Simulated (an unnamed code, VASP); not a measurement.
**Two plane-wave programs on GaAs**

```xyz
2
Lattice="0.0000 2.9050 2.8331 2.9050 0.0000 2.8331 2.9050 2.9050 0.0000" Properties=species:S:1:pos:R:3 pbc="T T T"
Ga    0.0000    0.0000    0.0000
As    1.4525    1.4525    1.4165
```

Change from the starting cell: biaxial_xy strain +2.5%.

Alike in both runs: task single point; functional r2SCAN; k mesh 8 × 8 × 8; occupations fermi-dirac, width 0.02 eV; no spin polarisation.

|  | VASP | unnamed code |
| --- | --- | --- |
| version | VASP 6.6.1 | unnamed code |
| potentials or method | VASP PAW PBE potentials, release 64 (Ga_d, As_d) | plane waves, PAW |
| plane-wave cutoff (eV) | 560 | 500 |
| valence electrons in the cell | 28 | 28 |

|  | VASP | unnamed code | unnamed code less VASP |
| --- | --- | --- | --- |
| pressure (GPa) | -3.2 | -3.2 | -0.06 |
| traceless stress, the component that is largest in VASP (GPa) | 1.06 | 1.05 | -0.002 |

VASP's potentials were made for PBE, not for r2SCAN. With one functional, cell and mesh, what is left measures potentials, basis and numerics.

Time and hardware:

- unnamed code: 11 s of wall time on 4 threads of an Intel Xeon at 2.5 GHz (Skylake/Cascade Lake), started by `dft run input.yaml --threads 4 --pin off --max-ram 5529MiB --backend cpu --events-out ev --progress --plain --runs-dir out`.

Each run was timed once on a host shared with other jobs, which can slow it. A time includes anything else that the run computed. The unnamed code was a development build. These times show the scale of the cost.
